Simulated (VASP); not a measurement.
# SiC in VASP: further runs

The runs below take SiC through single point, with r2SCAN.

All numbers are computed with VASP 6.6.1; they aren't measurements. Logs are shortened: lines on timing, memory, paths and dates and some standing lists are left out, and cuts for length are marked.

## (1) The cell of the first run

The cell holds a slab with vacuum, 2 atoms: a = 3.162 Å, b = 3.162 Å, c = 28.000 Å, α = 90.00°, β = 90.00°, γ = 120.00°.

## (2) Single point, r2SCAN

Input file POSCAR:

```
SiC
1.0
    3.1620000000      0.0000000000      0.0000000000
   -1.5810000000      2.7383723268      0.0000000000
    0.0000000000      0.0000000000     28.0000000000
C Si
1 1
Direct
    0.3333333333      0.6666666667      0.5101964286
    0.6666666667      0.3333333333      0.4898035714
```

Input file INCAR.step1:

```
ALGO = Normal ; DIPOL = 0.5 0.5 0.500
EDIFF = 1E-5 ; ENCUT = 580
GGA = PE ; GGA_COMPAT = False
IDIPOL = 3 ; ISMEAR = 0
LASPH = True ; LCHARG = False
LDIPOL = True ; LREAL = False
LWAVE = True ; NBANDS = 11
NELM = 120 ; NELMDL = -8
PREC = Accurate ; SIGMA = 0.02
```

Input file INCAR.step2:

```
ALGO = Normal ; DIPOL = 0.5 0.5 0.500
EDIFF = 1E-6 ; ENCUT = 580
GGA_COMPAT = False ; IDIPOL = 3
ISIF = 2 ; ISMEAR = 0
ISTART = 1 ; LASPH = True
LCHARG = True ; LDIPOL = True
LELF = True ; LMIXTAU = True
LREAL = False ; LVACPOTAV = True
LVHAR = True ; LWAVE = False
METAGGA = R2SCAN ; NBANDS = 11
NELM = 120 ; PREC = Accurate
SIGMA = 0.02
```

Input file KPOINTS:

```
k-points
0
Gamma
  9 9 1
```

Potentials or basis: VASP PAW PBE potentials, release 64 (C, Si).

Run with:

```bash
cat potpaw_PBE.64/C/POTCAR potpaw_PBE.64/Si/POTCAR > POTCAR
cp INCAR.step1 INCAR
mpirun -np 1 vasp_std > vasp.out
cp INCAR.step2 INCAR
mpirun -np 1 vasp_std > vasp.out
```

OUTCAR:

```text
EDIFF = 1E-6
   ENCUT = 580
   ISIF = 2
   ISMEAR = 0
   ISTART = 1
   LASPH = True
   LREAL = False
   METAGGA = R2SCAN
   NELM = 120
   PREC = Accurate

 ion  position               nearest neighbor table
   1  0.333  0.667  0.510-   2 1.91   2 1.91   2 1.91
   2  0.667  0.333  0.490-   1 1.91   1 1.91   1 1.91

  LATTYP: Found a hexagonal cell.
 ALAT       =     3.1620000000
 C/A-ratio  =     8.8551549652

  Lattice vectors:

 A1 = (   3.1620000000,   0.0000000000,   0.0000000000)
 A2 = (  -1.5810000000,   2.7383723268,   0.0000000000)
 A3 = (   0.0000000000,   0.0000000000,  28.0000000000)

Analysis of symmetry for initial positions (statically):
=====================================================================
 Subroutine PRICEL returns:
 Original cell was already a primitive cell.

 Routine SETGRP: Setting up the symmetry group for a
 hexagonal supercell.

 Subroutine GETGRP returns: Found  6 space group operations
 (whereof  6 operations were pure point group operations)
 out of a pool of 24 trial point group operations.

The static configuration has the point symmetry C_3v.

Analysis of symmetry for dynamics (positions and initial velocities):
=====================================================================
 Subroutine PRICEL returns:
 Original cell was already a primitive cell.

 Routine SETGRP: Setting up the symmetry group for a
 hexagonal supercell.

 Subroutine GETGRP returns: Found  6 space group operations
 (whereof  6 operations were pure point group operations)
 out of a pool of 24 trial point group operations.

The dynamic configuration has the point symmetry C_3v.

 Subroutine INISYM returns: Found  6 space group operations
 (whereof  6 operations are pure point group operations),
 and found     1 'primitive' translations

----------------------------------------------------------------------------------------

                                     Primitive cell

  volume of cell :     242.4445

  direct lattice vectors                    reciprocal lattice vectors
     3.162000000  0.000000000  0.000000000     0.316255534  0.182590218  0.000000000
    -1.581000000  2.738372327  0.000000000     0.000000000  0.365180436  0.000000000
     0.000000000  0.000000000 28.000000000     0.000000000  0.000000000  0.035714286

  length of vectors
     3.162000000  3.162000000 28.000000000     0.365180436  0.365180436  0.035714286

  position of ions in fractional coordinates (direct lattice)
     0.333333333  0.666666667  0.510196429
     0.666666667  0.333333333  0.489803571

  ion indices of the primitive-cell ions
   primitive index   ion index
                 1           1
                 2           2

----------------------------------------------------------------------------------------

 KPOINTS: k-points

Automatic generation of k-mesh.
 Grid dimensions read from file:
 generate k-points for:    9    9    1

 Generating k-lattice:

  Cartesian coordinates                     Fractional coordinates (reciprocal lattice)
     0.035139504  0.020287802  0.000000000     0.111111111  0.000000000  0.000000000
     0.000000000  0.040575604  0.000000000     0.000000000  0.111111111  0.000000000
     0.000000000  0.000000000  0.035714286     0.000000000  0.000000000  1.000000000

  Length of vectors
     0.040575604  0.040575604  0.035714286

  Shift w.r.t. Gamma in fractional coordinates (k-lattice)
     0.000000000  0.000000000  0.000000000

 Subroutine IBZKPT returns following result:
 ===========================================

 Found     12 irreducible k-points:

 Following reciprocal coordinates:
            Coordinates               Weight
  0.000000  0.000000  0.000000      1.000000
  0.111111 -0.000000  0.000000      6.000000
  0.222222 -0.000000  0.000000      6.000000
  0.333333 -0.000000  0.000000      6.000000
  0.444444 -0.000000  0.000000      6.000000
  0.111111  0.111111  0.000000      6.000000
  0.222222  0.111111  0.000000     12.000000
  0.333333  0.111111  0.000000     12.000000
  0.444444  0.111111  0.000000      6.000000
  0.222222  0.222222  0.000000      6.000000
  0.333333  0.222222  0.000000     12.000000
  0.333333  0.333333  0.000000      2.000000
   k-points           NKPTS =     12   k-points in BZ     NKDIM =     12   number of bands    NBANDS=     11
   number of dos      NEDOS =    301   number of ions     NIONS =      2
   total plane-waves  NPLWV = 175616
   dimension x,y,z NGX =    28 NGY =   28 NGZ =  224
   dimension x,y,z NGXF=    56 NGYF=   56 NGZF=  448
   ions per type =               1   1
   NGX,Y,Z   is equivalent  to a cutoff of  14.72, 14.72, 13.30 a.u.
   NGXF,Y,Z  is equivalent  to a cutoff of  29.44, 29.44, 26.60 a.u.
 SYSTEM =  unknown system
   PREC   = accura    normal or accurate (medium, high low for compatibility)
   ISTART =      1    job   : 0-new  1-cont  2-samecut
   ICHARG =      0    charge: 1-file 2-atom 10-const
   ISPIN  =      1    spin polarized calculation?
   LNONCOLLINEAR =      F non collinear calculations
   LSORBIT =      F    spin-orbit coupling
   LASPH  =      T    aspherical Exc in radial PAW
   ENCUT  =  580.0 eV  42.63 Ry    6.53 a.u.   6.21  6.21 54.98*2*pi/ulx,y,z
   NELM   =    120;   NELMIN=  2; NELMDL=  0     # of ELM steps
   EDIFF  = 0.1E-05   stopping-criterion for ELM
   LREAL  =      F    real-space projection
[... 7 lines left out ...]
   TEBEG  =    0.0;   TEEND  =   0.0 temperature during run
   PSTRESS=    0.0 pullay stress
   NELECT =       8.0000    total number of electrons
   NUPDOWN=      -1.0000    fix difference up-down
   EMIN   =  10.00;   EMAX   =-10.00  energy-range for DOS
   EFERMI =   0.00;   METHOD = LEGACY
   ISMEAR =     0;   SIGMA  =   0.02  broadening in eV -4-tet -1-fermi 0-gaus
   EFERMI_NEDOS =   21; number of points for ismear=-14 and -15
   IALGO  =     38    algorithm
   IMIX   =      4    mixing-type and parameters
     AMIX     =   0.40;   BMIX     =  1.00
     AMIX_MAG =   1.60;   BMIX_MAG =  1.00
  volume/ion in A,a.u.               =     121.22       818.05
  Fermi-wavevector in a.u.,A,eV,Ry     =   0.525090  0.992277  3.751397  0.275720
  Thomas-Fermi vector in A             =   1.545151
   LORBIT       =      0    0 simple, 1 ext, 2 COOP (PROOUT), +10 PAW based schemes
   METAGGA = R2SCAN    functional components
   LHFCALC =     F    Hartree Fock is set to
   AEXX    =    0.0000 exact exchange contribution
   IVDW    =     0    specifies the selected vdW correction
   LEPSILON=     F    determine dielectric tensor
   LRPA    =     F    only Hartree local field effects (RPA)
 non-spin polarized calculation
 Gauss-broadening in eV      SIGMA  =   0.02
  energy-cutoff  :      580.00
  volume of cell :      242.44
 maximum number of plane-waves:      7729
 NGX is ok and might be reduce to    28
   NGX = 13   NGY = 13   NGZ =109

 number of electron       8.0000000 magnetization

 dipolmoment           0.000000      0.000000      0.090963 electrons x Angstroem

 Free energy of the ion-electron system (eV)
  ---------------------------------------------------
  ext. energy  EPLUGINS =         0.00000000
  ---------------------------------------------------
  free energy    TOTEN  =       -17.06757184 eV

  energy without entropy =      -17.06757184  energy(sigma->0) =      -17.06757184

 E-fermi :  -4.1476     XC(G=0):  -1.5657

 val. band max:       -4.2668812644   @ k =   0.3333   0.3333   0.0000
 cond. band min:      -2.8219095563   @ k =   0.3333   0.3333   0.0000
 fundamental gap:      1.4449717080
 Fermi energy:        -4.1476203919

 k-point     1 :       0.0000    0.0000    0.0000
  band No.  band energies     occupation
      1     -17.9299      2.00000
      2      -8.3279      2.00000
      3      -4.6849      2.00000
      4      -4.6849      2.00000
      5      -2.2086      0.00000
      6       0.3241      0.00000
      7       0.7797      0.00000
      8       1.5827      0.00000
      9       2.1540      0.00000
     10       2.5113      0.00000
     11       2.8084      0.00000

 k-point     2 :       0.1111   -0.0000    0.0000
  band No.  band energies     occupation
      1     -17.7279      2.00000
      2      -8.1369      2.00000
      3      -5.6509      2.00000
      4      -4.9379      2.00000
      5      -1.9691      0.00000
      6       0.5752      0.00000
      7       1.0356      0.00000
      8       1.8467      0.00000
      9       2.3866      0.00000
     10       2.7010      0.00000
     11       2.9843      0.00000

 k-point     3 :       0.2222   -0.0000    0.0000
  band No.  band energies     occupation
      1     -17.1375      2.00000
      2      -8.0014      2.00000
      3      -7.1433      2.00000
      4      -5.4837      2.00000
      5      -1.6097      0.00000
      6       1.2336      0.00000
      7       1.5577      0.00000
      8       1.8702      0.00000
      9       2.6069      0.00000
     10       3.0880      0.00000
     11       3.4395      0.00000
[... 99 lines left out ...]
 k-point    11 :       0.3333    0.2222    0.0000
  band No.  band energies     occupation
      1     -14.8988      2.00000
      2     -11.0574      2.00000
      3      -8.3904      2.00000
      4      -4.8066      2.00000
      5      -2.5121      0.00000
      6       1.4325      0.00000
      7       3.8939      0.00000
      8       4.7315      0.00000
      9       5.1463      0.00000
     10       5.6212      0.00000
     11       6.1353      0.00000

 k-point    12 :       0.3333    0.3333    0.0000
  band No.  band energies     occupation
      1     -14.5563      2.00000
      2     -11.1041      2.00000
      3      -9.1445      2.00000
      4      -4.2669      2.00000
      5      -2.8219      0.00000
      6       1.1864      0.00000
      7       4.4584      0.00000
      8       5.3870      0.00000
      9       6.7668      0.00000
     10       6.7672      0.00000
     11       6.8826      0.00000

------------------------ aborting loop because EDIFF is reached ----------------------------------------

 vacuum level on the upper side and lower side of the slab       (xc-potential included)         0.588        -0.646

  FORCE on cell =-STRESS in cart. coord.  units (eV):
  Direction    XX          YY          ZZ          XY          YZ          ZX
  --------------------------------------------------------------------------------------
  -------------------------------------------------------------------------------------
  Total       -3.2662766     -3.2662766     -2.1581073      0.0000000      0.0000000      0.0000000
  in kB      -21.5849548    -21.5849548    -14.2616975      0.0000000      0.0000000      0.0000000
  external PRESSURE =     -19.1438690 kB  Pullay stress =       0.0000000 kB

 VOLUME and BASIS-vectors are now :
 -----------------------------------------------------------------------------
  energy-cutoff  :      580.00
  volume of cell :      242.44
      direct lattice vectors                 reciprocal lattice vectors
     3.162000000  0.000000000  0.000000000     0.316255534  0.182590218  0.000000000
    -1.581000000  2.738372327  0.000000000     0.000000000  0.365180436  0.000000000
     0.000000000  0.000000000 28.000000000     0.000000000  0.000000000  0.035714286

 POSITION                                       TOTAL-FORCE (eV/Angst)
 -----------------------------------------------------------------------------------
     -0.00000      1.82558     14.28550        -0.000000      0.000000     -3.756745
      1.58100      0.91279     13.71450         0.000000     -0.000000      3.756745
 -----------------------------------------------------------------------------------
    total drift:                               -0.000000      0.000000     -0.000075

  FREE ENERGIE OF THE ION-ELECTRON SYSTEM (eV)
  ---------------------------------------------------
  free  energy   TOTEN  =       -17.0675718446 eV

  energy  without entropy=      -17.0675718446  energy(sigma->0) =      -17.06757184

 vacuum level on the upper side and lower side of the slab         2.117         0.216
```

Run time: 3.2 min. Hardware: 1 thread of Intel Xeon 6975P-C (Granite Rapids), shared host; peak memory 0.46 GiB.

Results:

* Free energy: -17.0676 eV
* Largest force: 3.757 eV/Å
* Band gap on the k mesh: 1.45 eV
* Ionisation potential of the upper face: 6.38 eV

Forces on the atoms (eV/Å):
```
C    0.000  0.000 -3.757
Si   0.000  0.000  3.757
```

Caveat: the PAW data sets were made with another functional, which shifts forces and pressure a little.

## (3) Single point, r2SCAN

Input file POSCAR:

```
SiC
1.0
    3.1620000000      0.0000000000      0.0000000000
   -1.5810000000      2.7383723268      0.0000000000
    0.0000000000      0.0000000000     28.0000000000
C Si
1 1
Direct
    0.3333333333      0.6666666667      0.5153035714
    0.6666666667      0.3333333333      0.4846964286
```

Input file INCAR.step1:

```
SYSTEM = SiC
PREC = Accurate
ENCUT = 580
ISMEAR = 0
SIGMA = 0.02
LREAL = .False.
LASPH = .True.
NELM = 120
LDIPOL = .True.
IDIPOL = 3
DIPOL = 0.5 0.5 0.500
NBANDS = 11
GGA = PE
ALGO = Normal
EDIFF = 1E-5
LWAVE = .True.
LCHARG = .False.
GGA_COMPAT = .False.
NELMDL = -8
```

Input file INCAR.step2:

```
SYSTEM = SiC
PREC = Accurate
ENCUT = 580
EDIFF = 1E-6
ISMEAR = 0
SIGMA = 0.02
LREAL = .False.
LASPH = .True.
NELM = 120
ALGO = Normal
ISIF = 2
LWAVE = .False.
LCHARG = .True.
LDIPOL = .True.
IDIPOL = 3
DIPOL = 0.5 0.5 0.500
METAGGA = R2SCAN
LMIXTAU = .True.
LELF = .True.
LVHAR = .True.
LVACPOTAV = .True.
NBANDS = 11
ISTART = 1
GGA_COMPAT = .False.
```

Input file KPOINTS:

```
Automatic mesh
0
Gamma
  9 9 1
  0 0 0
```

Potentials or basis: VASP PAW PBE potentials, release 64 (C, Si).

Run with:

```bash
cat potpaw_PBE.64/C/POTCAR potpaw_PBE.64/Si/POTCAR > POTCAR
cp INCAR.step1 INCAR
mpirun -np 1 vasp_std > vasp.out
cp INCAR.step2 INCAR
mpirun -np 1 vasp_std > vasp.out
```

OUTCAR:

```text
SYSTEM = SiC
   PREC = Accurate
   ENCUT = 580
   EDIFF = 1E-6
   ISMEAR = 0
   LREAL = .False.
   LASPH = .True.
   NELM = 120
   ISIF = 2
   METAGGA = R2SCAN
   ISTART = 1

 ion  position               nearest neighbor table
   1  0.333  0.667  0.515-   2 2.02   2 2.02   2 2.02
   2  0.667  0.333  0.485-   1 2.02   1 2.02   1 2.02

  LATTYP: Found a hexagonal cell.
 ALAT       =     3.1620000000
 C/A-ratio  =     8.8551549652

  Lattice vectors:

 A1 = (   3.1620000000,   0.0000000000,   0.0000000000)
 A2 = (  -1.5810000000,   2.7383723268,   0.0000000000)
 A3 = (   0.0000000000,   0.0000000000,  28.0000000000)

Analysis of symmetry for initial positions (statically):
=====================================================================
 Subroutine PRICEL returns:
 Original cell was already a primitive cell.

 Routine SETGRP: Setting up the symmetry group for a
 hexagonal supercell.

 Subroutine GETGRP returns: Found  6 space group operations
 (whereof  6 operations were pure point group operations)
 out of a pool of 24 trial point group operations.
[... 162 lines left out ...]
      1     -17.1846      2.00000
      2      -8.7706      2.00000
      3      -3.4972      1.99914
      4      -3.4972      1.99914
      5      -2.8849      0.00000
      6       0.1217      0.00000
      7       0.5933      0.00000
      8       1.4506      0.00000
      9       2.2583      0.00000
     10       2.6026      0.00000
     11       2.8657      0.00000
[... 141 lines left out ...]
 k-point    12 :       0.3333    0.3333    0.0000
  band No.  band energies     occupation
      1     -13.7747      2.00000
      2     -10.3200      2.00000
      3      -8.1992      2.00000
      4      -4.4036      2.00000
      5      -3.4029      0.00086
      6       0.2015      0.00000
      7       2.9891      0.00000
      8       6.0845      0.00000
      9       6.4646      0.00000
     10       6.7849      0.00000
     11       7.0524      0.00000

------------------------ aborting loop because EDIFF is reached ----------------------------------------

  FORCE on cell =-STRESS in cart. coord.  units (eV):
  Direction    XX          YY          ZZ          XY          YZ          ZX
  --------------------------------------------------------------------------------------
  -------------------------------------------------------------------------------------
  Total       -2.7910914     -2.7910914     -5.2377167      0.0000000      0.0000000      0.0000000
  in kB      -18.4447274    -18.4447274    -34.6130754      0.0000000      0.0000000      0.0000000
  external PRESSURE =     -23.8341768 kB  Pullay stress =       0.0000000 kB

 VOLUME and BASIS-vectors are now :
 -----------------------------------------------------------------------------
  energy-cutoff  :      580.00
  volume of cell :      242.44
      direct lattice vectors                 reciprocal lattice vectors
     3.162000000  0.000000000  0.000000000     0.316255534  0.182590218  0.000000000
    -1.581000000  2.738372327  0.000000000     0.000000000  0.365180436  0.000000000
     0.000000000  0.000000000 28.000000000     0.000000000  0.000000000  0.035714286

 POSITION                                       TOTAL-FORCE (eV/Angst)
 -----------------------------------------------------------------------------------
     -0.00000      1.82558     14.42850         0.000000     -0.000000     -6.100421
      1.58100      0.91279     13.57150        -0.000000      0.000000      6.100421
 -----------------------------------------------------------------------------------
    total drift:                                0.000000     -0.000000     -0.000068

  FREE ENERGIE OF THE ION-ELECTRON SYSTEM (eV)
  ---------------------------------------------------
  free  energy   TOTEN  =       -15.6636284036 eV

  energy  without entropy=      -15.6636262482  energy(sigma->0) =      -15.66362733

 vacuum level on the upper side and lower side of the slab         2.260         0.042
```

OSZICAR.step1:

```text
N       E                     dE             d eps       ncg     rms          rms(c)
DAV:   1     0.483581334873E+02    0.48358E+02   -0.25455E+03   264   0.509E+02
DAV:   2    -0.677368277405E+01   -0.55132E+02   -0.48084E+02   407   0.857E+01
DAV:   3    -0.134009887289E+02   -0.66273E+01   -0.65583E+01   367   0.378E+01
[... 16 lines left out ...]
DAV:  20    -0.117672827628E+02   -0.14968E-03   -0.31865E-05   321   0.206E-02    0.123E-02
DAV:  21    -0.117673486458E+02   -0.65883E-04   -0.18184E-05   327   0.161E-02    0.336E-03
DAV:  22    -0.117674034411E+02   -0.54795E-04   -0.82291E-06   328   0.100E-02    0.534E-03
DAV:  23    -0.117674443437E+02   -0.40903E-04   -0.94883E-06   339   0.100E-02    0.482E-03
DAV:  24    -0.117674495395E+02   -0.51959E-05   -0.11974E-06   353   0.406E-03
   1 F= -.11767450E+02 E0= -.11767207E+02  d E =-.484473E-03
```

Wall time 3.3 min (1 thread of Intel Xeon 6975P-C (Granite Rapids), shared host); peak memory 0.46 GiB.

What came out:

```
Free energy            : -15.6636 eV
Largest force          : 6.100 eV/Å
Band gap on the k mesh : 0.09 eV (least direct gap 0.61 eV)
```

Forces on the atoms (eV/Å):
```
C    0.000  0.000 -6.100
Si   0.000  0.000  6.100
```

Caveat: semilocal functionals underestimate gaps, and a narrow one can read as zero; the PAW data sets were made with another functional, which shifts forces and pressure a little.

(Continued in part 2 of 2.)
